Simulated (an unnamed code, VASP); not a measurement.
# MnH2 in VASP and in the unnamed code

INCAR

```
SYSTEM = MnH2
PREC = Accurate
ENCUT = 520
EDIFF = 1E-6
ISMEAR = 0
SIGMA = 0.1
LREAL = .FALSE.
LASPH = .TRUE.
NELM = 150
ALGO = Normal
ISIF = 2
LWAVE = .FALSE.
LCHARG = .FALSE.
ISPIN = 2
MAGMOM = 4 -4 0 0 0 0
LORBIT = 11
LMAXMIX = 4
GGA = PE
NBANDS = 28
```

The input KPOINTS:

```
regular mesh
0
G
  6 6 6
  0 0 0
```

The input POSCAR:

```
MnH2
1.0
    0.0000000000      3.1814920800      3.1814920800
    3.1814920800      0.0000000000      3.1814920800
    3.1814920800      3.1814920800      0.0000000000
Mn H
2 4
Direct
    0.5000000000      0.5000000000      0.5000000000
    0.7500000000      0.7500000000      0.7500000000
    0.1250000000      0.1250000000      0.1250000000
    0.6250000000      0.1250000000      0.1250000000
    0.1250000000      0.1250000000      0.6250000000
    0.1250000000      0.6250000000      0.1250000000
```

Input for the unnamed code:

```yaml
crystal:
  lattice:
    - [0.0, 3.18149208, 3.18149208]
    - [3.18149208, 0.0, 3.18149208]
    - [3.18149208, 3.18149208, 0.0]
  atoms:
    - { symbol: Mn, position: [0.5, 0.5, 0.5], spin: 4.0 }
    - { symbol: Mn, position: [0.75, 0.75, 0.75], spin: -4.0 }
    - { symbol: H, position: [0.125, 0.125, 0.125] }
    - { symbol: H, position: [0.625, 0.125, 0.125] }
    - { symbol: H, position: [0.125, 0.125, 0.625] }
    - { symbol: H, position: [0.125, 0.625, 0.125] }
basis:
  ecutwfc: 420
kpoints:
  mp_grid: { grid: [6, 6, 6] }
hamiltonian:
  xc: pbe
scf:
  occupations: { method: gaussian, width: 0.1 }
  lower_state_search: "off"
output:
  forces: true
  stress: true
  eigenvalues: true
  populations: true
magnetization:
  spin_polarized: true
```

Change from the starting cell: species swapped into the YMn2 type (Fd-3m, No. 227).

Alike in both runs: task single point; functional PBE; k mesh 6 × 6 × 6; occupations gaussian, width 0.1 eV; collinear spin.

|  | VASP | unnamed code |
| --- | --- | --- |
| version | VASP 6.6.1 | unnamed code |
| potentials or method | VASP PAW PBE potentials, release 64 (Mn_pv, H) | scalar-relativistic, plane waves, PAW |
| plane-wave cutoff (eV) | 520 | 420 |
| valence electrons in the cell | 30 | 34 |

The unnamed code gave:

| Quantity | Value |
| --- | --- |
| gap on the k mesh at the Fermi level (eV) | none |
| pressure (GPa) | -19.5 |
| net moment per atom (μB) | 0.00 |
| size of the moment on the site where the two differ most (μB) | 3.93 |

**Question.** Which values does VASP return?

**Answer.** gap on the k mesh at the Fermi level (eV): none; pressure (GPa): -19.5; net moment per atom (μB): 0.00; size of the moment on the site where the two differ most (μB): 3.96.

Site moments also hang on the region over which each program counts them. A gap of «none» marks a metal or a gap that the smearing closes. VASP's potentials hold 30 valence electrons a cell and the unnamed code's 34, so a difference there can come from the potentials and not from the codes.

How long it took:

- unnamed code: 5.5 s of wall time on 1 thread of an Intel Xeon Platinum 8488C (Sapphire Rapids), started by `dft run input.yaml --threads 1 --pin off --max-ram 2048MiB --backend cpu --events-out ev --progress --plain --runs-dir out`.

Each time is that of a single run on a host shared with other jobs, which can slow it. A time includes anything else that the run computed. The unnamed code was a development build.
